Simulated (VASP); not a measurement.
Write the native input for VASP 6.6.1 that does the following.

```
Task                   : single point
Functional             : PBE
Potentials or basis    : VASP PAW PBE potentials, release 64 (Au, Cu, Ni)
Cutoff                 : 600 eV
k mesh                 : 13 × 13 × 5
Occupations            : gaussian, width 0.1 eV
Spin                   : collinear spin, ferromagnetic start
Starting moments       : [0.0, 0.6, 1.0] μB
Dipole correction      : no
Further INCAR settings : ALGO = Normal; EDIFF = 1e-06; NBANDS = 27
```

The structure of CuNiAu lies in POSCAR:

```
CuNiAu
1.0
    2.7458229106      0.0000000000      0.0000000000
   -1.3729114553      2.3779523948      0.0000000000
    0.0000000000      0.0000000000      6.3409791168
Au Cu Ni
1 1 1
Direct
    0.3333333333      0.6666666667      0.9978560000
    0.0000000000      0.0000000000      0.3509230000
    0.6666666667      0.3333333333      0.6512210000
```

The input as run:

INCAR

```
SYSTEM = CuNiAu
PREC = Accurate
ENCUT = 600
EDIFF = 1E-6
ISMEAR = 0
SIGMA = 0.1
LREAL = .False.
LASPH = .True.
NELM = 200
ALGO = Normal
ISIF = 2
LWAVE = .False.
LCHARG = .False.
ISPIN = 2
MAGMOM = 0 0.6 1
LORBIT = 11
LMAXMIX = 4
GGA = PE
NBANDS = 27
GGA_COMPAT = .False.
```

KPOINTS

```
regular mesh
0
Gamma
  13 13 5
  0 0 0
```

Potentials or basis: VASP PAW PBE potentials, release 64 (Au, Cu, Ni).

Run with:

```console
$ cat potpaw_PBE.64/Au/POTCAR potpaw_PBE.64/Cu/POTCAR potpaw_PBE.64/Ni/POTCAR > POTCAR
$ mpirun -np 1 vasp_std > vasp.out
```

It gave:

```yaml
Pressure: 1.2 GPa
Largest_force: 0.042 eV/Å
Net_moment: 0.12 μB per cell
Site_moments: Au -0.00; Cu -0.00; Ni +0.13 μB
Valence_electrons_inside_the_program's_atomic_spheres: Au 9.78; Cu 9.92; Ni 9.12
```

Wall time 6.2 min on 1 thread of Oxide Virtual Turin-like Processor, on a shared host, peak memory 0.33 GiB.
